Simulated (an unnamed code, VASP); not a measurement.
## One calculation of RbCl, two programs

File INCAR:

```
  PREC = Accurate
  ENCUT = 500
  EDIFF = 1E-6
  ISMEAR = -1
  SIGMA = 0.05
  LREAL = False
  LASPH = True
  NELM = 120
  ALGO = Normal
  ISIF = 2
  LWAVE = False
  LCHARG = False
  NBANDS = 15
  GGA_COMPAT = False
```

The input KPOINTS:

```
Automatic mesh
0
Gamma
  7 7 7
```

The input POSCAR:

```
RbCl
1.0
    0.0000000000      3.2520261836      3.2520261836
    3.2520261836      0.0000000000      3.2520261836
    3.2520261836      3.2520261836      0.0000000000
Rb Cl
1 1
Direct
    0.0000000000      0.0000000000      0.0000000000
    0.5000000000      0.5000000000      0.5000000000
```

Contents of input.yaml:

```yaml
crystal:
  lattice:
    - [0.0, 3.2520261836, 3.2520261836]
    - [3.2520261836, 0.0, 3.2520261836]
    - [3.2520261836, 3.2520261836, 0.0]
  atoms:
    - { symbol: Rb, position: [0.0, 0.0, 0.0] }
    - { symbol: Cl, position: [0.5, 0.5, 0.5] }
hamiltonian:
  xc: lda
  pseudopotentials: { kind: paw }
kpoints:
  mp_grid: { grid: [7, 7, 7] }
scf:
  occupations: { method: fermi_dirac, width: 0.05 }
output:
  forces: true
  stress: true
  eigenvalues: true
```

Alike in both runs: task single point; functional LDA; k mesh 7 × 7 × 7; occupations fermi-dirac, width 0.05 eV; no spin polarisation.

|  | VASP | unnamed code |
| --- | --- | --- |
| version | VASP 6.6.1 | unnamed code |
| potentials or method | VASP PAW LDA potentials, release 64 (Rb_sv, Cl) | unnamed-code PAW |
| plane-wave cutoff (eV) | 500 | 420 |
| valence electrons in the cell | 16 | 16 |

|  | VASP | unnamed code | unnamed code less VASP |
| --- | --- | --- | --- |
| gap on the k mesh at the Fermi level (eV) | 4.66 | 4.66 | -0.007 |
| least direct gap on the mesh (eV) | 4.66 | 4.66 | -0.007 |
| pressure (GPa) | -1.1 | -1.1 | -0.02 |

LDA's correlation is that of Perdew and Zunger in VASP and of Perdew and Wang (1992) in the unnamed code.

Noted on the unnamed code's run: odd divisions of the mesh miss points on the zone boundary, where band edges often lie, so the gap on the mesh can be too wide.

Time and hardware:

- unnamed code: 0.8 s of wall time on 1 thread of an Intel Xeon at 2.3 GHz, started by `dft run input.yaml --threads 1 --pin off --max-ram 3584MiB --backend cpu --events-out ev --progress --plain --runs-dir out`.

Each run was timed once on a host shared with other jobs, which can slow it. A time includes anything else that the run computed. The unnamed code was a development build.
